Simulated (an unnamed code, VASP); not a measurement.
Ir: VASP beside the unnamed code

Contents of INCAR:

```
SYSTEM = Ir
ALGO = Normal ; EDIFF = 1E-6
ENCUT = 500 ; GGA = CA
GGA_COMPAT = .FALSE. ; ISIF = 2
ISMEAR = 0 ; LASPH = .TRUE.
LCHARG = .FALSE. ; LREAL = .FALSE.
LWAVE = .FALSE. ; NBANDS = 14
NELM = 120 ; PREC = Accurate
SIGMA = 0.15
```

File KPOINTS:

```
k-points
0
G
  20 20 20
  0 0 0
```

Contents of POSCAR:

```
Ir
1.0
    0.0000000000      1.9054060557      1.9054060557
    1.9054060557      0.0000000000      1.9054060557
    1.9054060557      1.9054060557      0.0000000000
Ir
1
Direct
    0.0000000000      0.0000000000      0.0000000000
```

Input for the unnamed code:

```yaml
crystal:
  lattice:
    - [0.0, 1.9054060557, 1.9054060557]
    - [1.9054060557, 0.0, 1.9054060557]
    - [1.9054060557, 1.9054060557, 0.0]
  atoms:
    - { symbol: Ir, position: [0.0, 0.0, 0.0] }
basis:
  ecutwfc: 420
kpoints:
  mp_grid: { grid: [20, 20, 20] }
hamiltonian:
  xc: lda
  pseudopotentials: { kind: paw, paw: { folder: soft_1 } }
scf:
  occupations: { method: gaussian, width: 0.15 }
output:
  forces: true
  stress: true
  eigenvalues: true
  write_density: true
  write_potential: true
  elf: true
  volumetric_format: npy
```

Alike in both runs: task single point; functional LDA; k mesh 20 × 20 × 20; occupations gaussian, width 0.15 eV; no spin polarisation.

```csv
,VASP,unnamed code
version,VASP 6.6.1,unnamed code
potentials or method,"VASP PAW LDA potentials, release 64 (Ir_sv_GW), cutoff 500 eV","scalar-relativistic, plane waves, PAW"
valence electrons in the cell,17,17
```

The unnamed code gave:

- gap on the k mesh at the Fermi level (eV): none
- pressure (GPa): 0.0

Task: What did VASP give for the same quantities?

Result: gap on the k mesh at the Fermi level (eV): none; pressure (GPa): -1.7.

LDA's correlation is that of Perdew and Zunger in VASP and of Perdew and Wang (1992) in the unnamed code. A gap of «none» marks a metal or a gap that the smearing closes.

Neither program's run includes spin-orbit coupling.

Time and hardware:

|  | VASP | unnamed code |
| --- | --- | --- |
| wall time | not given | 3.6 s |
| run on | 1 core | 1 thread |
| processor | Intel Xeon Platinum 8488C (Sapphire Rapids) | Intel Xeon Platinum 8223CL (Skylake/Cascade Lake) |
| launch command | `mpirun -np 1 vasp_std > vasp.out` | `dft run input.yaml --threads 1 --pin off --max-ram 2048MiB --backend cpu --events-out ev --progress --plain --runs-dir out` |

Each time is that of a single run on a host shared with other jobs, which can slow it. A time includes anything else that the run computed. The unnamed code was a development build. These times show the scale of the cost.
